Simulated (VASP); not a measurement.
# Cr (Im-3m) in VASP: single point with PBE

Aim: the single point of Cr with PBE.

All numbers are computed with VASP 6.6.1; they aren't measurements. Logs are shortened: lines on timing, memory, paths and dates and some standing lists are left out, and cuts for length are marked.

## (1) The cell of the first run

It takes space group Im-3m (No. 229, cubic). Conventional cell: a = 2.848 Å, b = 2.848 Å, c = 2.848 Å, α = 90.00°, β = 90.00°, γ = 90.00°. Within 3.3 Å of Cr (site symmetry m-3m) lie 14 Cr at 2.47 to 2.85 Å.

## (2) Single point, PBE

POSCAR reads:

```
Cr
1.0
   -1.4239150086      1.4239150086      1.4239150086
    1.4239150086     -1.4239150086      1.4239150086
    1.4239150086      1.4239150086     -1.4239150086
Cr
1
Direct
    0.0000000000      0.0000000000      0.0000000000
```

INCAR.step1 reads:

```
SYSTEM = Cr
ALGO = Normal ; EDIFF = 1E-6
ENCUT = 400 ; GGA = PE
GGA_COMPAT = .FALSE. ; ISIF = 2
ISMEAR = 0 ; LASPH = .TRUE.
LCHARG = .TRUE. ; LMAXMIX = 4
LORBIT = 11 ; LREAL = .FALSE.
LWAVE = .FALSE. ; NBANDS = 12
NEDOS = 2001 ; NELM = 120
PREC = Accurate ; SIGMA = 0.1
```

KPOINTS.step1 reads:

```
k-points
0
G
  20 20 20
  0 0 0
```

INCAR.step2 reads:

```
SYSTEM = Cr
ALGO = Normal ; EDIFF = 1E-6
ENCUT = 400 ; GGA = PE
GGA_COMPAT = .FALSE. ; ICHARG = 11
ISIF = 2 ; ISMEAR = -5
LASPH = .TRUE. ; LCHARG = .FALSE.
LMAXMIX = 4 ; LORBIT = 10
LREAL = .FALSE. ; LWAVE = .FALSE.
NBANDS = 12 ; NEDOS = 1001
NELM = 120 ; PREC = Accurate
SIGMA = 0.1
```

KPOINTS.step2 reads:

```
k-points
0
G
  30 30 30
  0 0 0
```

Potentials or basis: VASP PAW PBE potentials, release 64 (Cr_pv).

Run with:

```sh
$ cat potpaw_PBE.64/Cr_pv/POTCAR > POTCAR
$ cp INCAR.step1 INCAR
$ cp KPOINTS.step1 KPOINTS
$ mpirun -np 1 vasp_std > vasp.out
$ cp INCAR.step2 INCAR
$ cp KPOINTS.step2 KPOINTS
$ mpirun -np 1 vasp_std > vasp.out
```

OUTCAR:

```text
SYSTEM = Cr
   EDIFF = 1E-6
   ENCUT = 400
   GGA = PE
   ICHARG = 11
   ISIF = 2
   ISMEAR = -5
   LASPH = .TRUE.
   LORBIT = 10
   LREAL = .FALSE.
   NELM = 120
   PREC = Accurate

 ion  position               nearest neighbor table
   1  0.000  0.000  0.000-

  LATTYP: Found a body centered cubic cell.
 ALAT       =     2.8478300172

  Lattice vectors:

 A1 = (  -1.4239150086,   1.4239150086,   1.4239150086)
 A2 = (   1.4239150086,  -1.4239150086,   1.4239150086)
 A3 = (   1.4239150086,   1.4239150086,  -1.4239150086)

Analysis of symmetry for initial positions (statically):
=====================================================================
 Subroutine PRICEL returns:
 Original cell was already a primitive cell.

 Routine SETGRP: Setting up the symmetry group for a
 body centered cubic supercell.

 Subroutine GETGRP returns: Found 48 space group operations
 (whereof 48 operations were pure point group operations)
 out of a pool of 48 trial point group operations.

The static configuration has the point symmetry O_h .

Analysis of symmetry for dynamics (positions and initial velocities):
=====================================================================
 Subroutine PRICEL returns:
 Original cell was already a primitive cell.

 Routine SETGRP: Setting up the symmetry group for a
 body centered cubic supercell.

 Subroutine GETGRP returns: Found 48 space group operations
 (whereof 48 operations were pure point group operations)
 out of a pool of 48 trial point group operations.

The dynamic configuration has the point symmetry O_h .

 Subroutine INISYM returns: Found 48 space group operations
 (whereof 48 operations are pure point group operations),
 and found     1 'primitive' translations

----------------------------------------------------------------------------------------

                                     Primitive cell

  volume of cell :      11.5481

  direct lattice vectors                    reciprocal lattice vectors
    -1.423915009  1.423915009  1.423915009     0.000000000  0.351144554  0.351144554
     1.423915009 -1.423915009  1.423915009     0.351144554  0.000000000  0.351144554
     1.423915009  1.423915009 -1.423915009     0.351144554  0.351144554  0.000000000

  length of vectors
     2.466293141  2.466293141  2.466293141     0.496593390  0.496593390  0.496593390

  position of ions in fractional coordinates (direct lattice)
     0.000000000  0.000000000  0.000000000

[... 87 lines left out ...]
   PSTRESS=    0.0 pullay stress
   NELECT =      12.0000    total number of electrons
   NUPDOWN=      -1.0000    fix difference up-down
   EMIN   =  10.00;   EMAX   =-10.00  energy-range for DOS
   EFERMI =   0.00;   METHOD = LEGACY
   ISMEAR =    -5;   SIGMA  =   0.10  broadening in eV -4-tet -1-fermi 0-gaus
   EFERMI_NEDOS =   21; number of points for ismear=-14 and -15
   IALGO  =     38    algorithm
   IMIX   =      4    mixing-type and parameters
     AMIX     =   0.40;   BMIX     =  1.00
     AMIX_MAG =   1.60;   BMIX_MAG =  1.00
  volume/ion in A,a.u.               =      11.55        77.93
  Fermi-wavevector in a.u.,A,eV,Ry     =   1.658178  3.133502 37.409963  2.749555
  Thomas-Fermi vector in A             =   2.745804
   LORBIT       =     10    0 simple, 1 ext, 2 COOP (PROOUT), +10 PAW based schemes
   GGA     = PE    functional components
   LHFCALC =     F    Hartree Fock is set to
   AEXX    =    0.0000 exact exchange contribution
   IVDW    =     0    specifies the selected vdW correction
   LEPSILON=     F    determine dielectric tensor
   LRPA    =     F    only Hartree local field effects (RPA)
 non-spin polarized calculation
 Fermi weights with tetrahedron method with Bloechl corrections
  energy-cutoff  :      400.00
  volume of cell :       11.55
 maximum number of plane-waves:       236

 number of electron      11.9999985 magnetization

 Free energy of the ion-electron system (eV)
  ---------------------------------------------------
  ext. energy  EPLUGINS =         0.00000000
  ---------------------------------------------------
  free energy    TOTEN  =        -9.51417548 eV

  energy without entropy =       -9.51417548  energy(sigma->0) =       -9.51417548

 E-fermi :  10.9940     XC(G=0): -13.6760

 val. band max:       11.0256451016   @ k =   0.4000   0.0000   0.0000
 cond. band min:      10.9644931112   @ k =  -0.1667   0.2000   0.1333
 fundamental gap:     -0.0611519903
 Fermi energy:        10.9940088886

 k-point     1 :       0.0000    0.0000    0.0000
  band No.  band energies     occupation
      1     -31.7462      2.00000
      2     -31.7462      2.00000
      3     -31.7462      2.00000
      4       3.1156      2.00000
      5      10.0672      2.00000
      6      10.0672      2.00000
      7      10.0672      2.00000
      8      12.1206      0.00000
      9      12.1206      0.00000
     10      18.1023      0.00000
     11      33.2809      0.00000
     12      33.2809      0.00000
[... 331 lines left out ...]
 k-point    24 :       0.2667    0.0333    0.0000
  band No.  band energies     occupation
      1     -32.3117      2.00000
      2     -31.9226      2.00000
      3     -31.7535      2.00000
      4       5.8840      2.00000
      5       9.0906      2.00000
      6       9.7507      2.00000
      7      11.8229      0.00000
      8      12.1612      0.00000
      9      12.2926      0.00000
     10      18.1013      0.00000
     11      26.5836      0.00000
     12      30.2689      0.00000

 [... further k-points ...]

------------------------ aborting loop because EDIFF is reached ----------------------------------------

  FORCE on cell =-STRESS in cart. coord.  units (eV):
  Direction    XX          YY          ZZ          XY          YZ          ZX
  --------------------------------------------------------------------------------------
  -------------------------------------------------------------------------------------
  Total       -0.2490325     -0.2490325     -0.2490325      0.0000000     -0.0000000      0.0000000
  in kB      -34.5505082    -34.5505082    -34.5505082      0.0000000     -0.0000000      0.0000000
  external PRESSURE =     -34.5505082 kB  Pullay stress =       0.0000000 kB

 VOLUME and BASIS-vectors are now :
 -----------------------------------------------------------------------------
  energy-cutoff  :      400.00
  volume of cell :       11.55
      direct lattice vectors                 reciprocal lattice vectors
    -1.423915009  1.423915009  1.423915009     0.000000000  0.351144554  0.351144554
     1.423915009 -1.423915009  1.423915009     0.351144554  0.000000000  0.351144554
     1.423915009  1.423915009 -1.423915009     0.351144554  0.351144554  0.000000000

 POSITION                                       TOTAL-FORCE (eV/Angst)
 -----------------------------------------------------------------------------------
      0.00000      0.00000      0.00000        -0.000000      0.000000     -0.000000
 -----------------------------------------------------------------------------------
    total drift:                                0.000000      0.000000     -0.000000

  FREE ENERGIE OF THE ION-ELECTRON SYSTEM (eV)
  ---------------------------------------------------
  free  energy   TOTEN  =        -9.5141754837 eV

  energy  without entropy=       -9.5141754837  energy(sigma->0) =       -9.51417548

 total charge

# of ion       s       p       d       tot
------------------------------------------
    1        0.441   6.408   4.209  11.058
```

OSZICAR.step1:

```text
N       E                     dE             d eps       ncg     rms          rms(c)
DAV:   1     0.651573122270E+02    0.65157E+02   -0.61569E+03  6240   0.991E+02
DAV:   2    -0.102425888521E+02   -0.75400E+02   -0.72872E+02  6324   0.264E+02
DAV:   3    -0.111864852824E+02   -0.94390E+00   -0.93915E+00  6796   0.355E+01
DAV:   4    -0.111913117143E+02   -0.48264E-02   -0.48263E-02  6532   0.248E+00
DAV:   5    -0.111913634988E+02   -0.51784E-04   -0.51787E-04  6664   0.237E-01    0.129E+01
DAV:   6    -0.954368465648E+01    0.16477E+01   -0.43859E+00  6408   0.351E+01    0.202E+00
DAV:   7    -0.952620065114E+01    0.17484E-01   -0.49626E-02  6292   0.288E+00    0.106E+00
DAV:   8    -0.951715874209E+01    0.90419E-02   -0.25420E-03  6728   0.799E-01    0.137E-01
DAV:   9    -0.951710206276E+01    0.56679E-04   -0.55099E-04  6272   0.369E-01    0.383E-02
DAV:  10    -0.951711353314E+01   -0.11470E-04   -0.70769E-06  6512   0.347E-02    0.904E-03
DAV:  11    -0.951710591694E+01    0.76162E-05   -0.60679E-07  3228   0.125E-02    0.122E-03
DAV:  12    -0.951710539615E+01    0.52078E-06   -0.21600E-08  3128   0.219E-03
   1 F= -.95171054E+01 E0= -.95153844E+01  d E =-.344209E-02
```

Wall time 60 s (1 thread of Intel Xeon 8481C, shared host); peak memory 0.24 GiB.

Results:

```
Valence electrons inside the program's atomic spheres : Cr 11.06
```

Levels at points of the mesh, in eV from the Fermi level:
| k point | band 3 | band 4 | band 5 | band 6 | band 7 | band 8 | band 9 | band 10 |
| --- | --- | --- | --- | --- | --- | --- | --- | --- |
| (0.00, 0.00, 0.00) | -42.74 | -7.88 | -0.93 | -0.93 | -0.93 | 1.13 | 1.13 | 7.11 |
| (0.50, 0.00, 0.00) | -42.75 | -4.45 | -2.47 | 1.10 | 1.13 | 1.47 | 2.82 | 7.10 |
| (0.50, 0.50, 0.50) | -43.37 | -4.33 | -4.33 | 2.43 | 2.43 | 2.43 | 7.10 | 10.59 |

Caveat: the run has no spin polarisation. Spin polarisation is off, so any magnetic state and its effect on volume and gap are missing.
